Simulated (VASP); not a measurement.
Mo, 1 atom in the cell. Symmetry: I4/mmm, No. 139, tetragonal system. The conventional cell has a = 3.393 Å, b = 3.393 Å, c = 3.268 Å, α = 90.00°, β = 90.00°, γ = 90.00°. Within 3.8 Å of Mo (site symmetry 4/mmm) lie 14 Mo at 2.90 to 3.39 Å.  This cell differs from its parent crystal: strain +0.080 along x and y, +0.040 along z.

```yaml
Program: VASP 6.6.1
Task: single point
Functional: r2SCAN
Potentials_or_basis: VASP PAW PBE potentials, release 64 (Mo_sv)
Cutoff: 520 eV
k_mesh: 22 × 22 × 22
Occupations: gaussian, width 0.15 eV
Spin: no spin polarisation
Dipole_correction: no
Further_INCAR_settings: ALGO = Normal; EDIFF = 1e-06; NBANDS = 13
```

Potentials or basis: VASP PAW PBE potentials, release 64 (Mo_sv).

Launch:

```console
$ cat potpaw_PBE.64/Mo_sv/POTCAR > POTCAR
$ cp INCAR.step1 INCAR
$ mpirun -np 1 vasp_std > vasp.out
$ cp INCAR.step2 INCAR
$ mpirun -np 1 vasp_std > vasp.out
```

Hardware: 1 thread of Intel(R) Xeon(R) 6975P-C (Granite Rapids), on a shared host.

Problem. How long does it take, and how much memory?

Solution. Run time: 5.9 min on 1 thread of Intel(R) Xeon(R) 6975P-C (Granite Rapids), on a shared host, peak memory 0.3 GiB. Counts: k points 834.
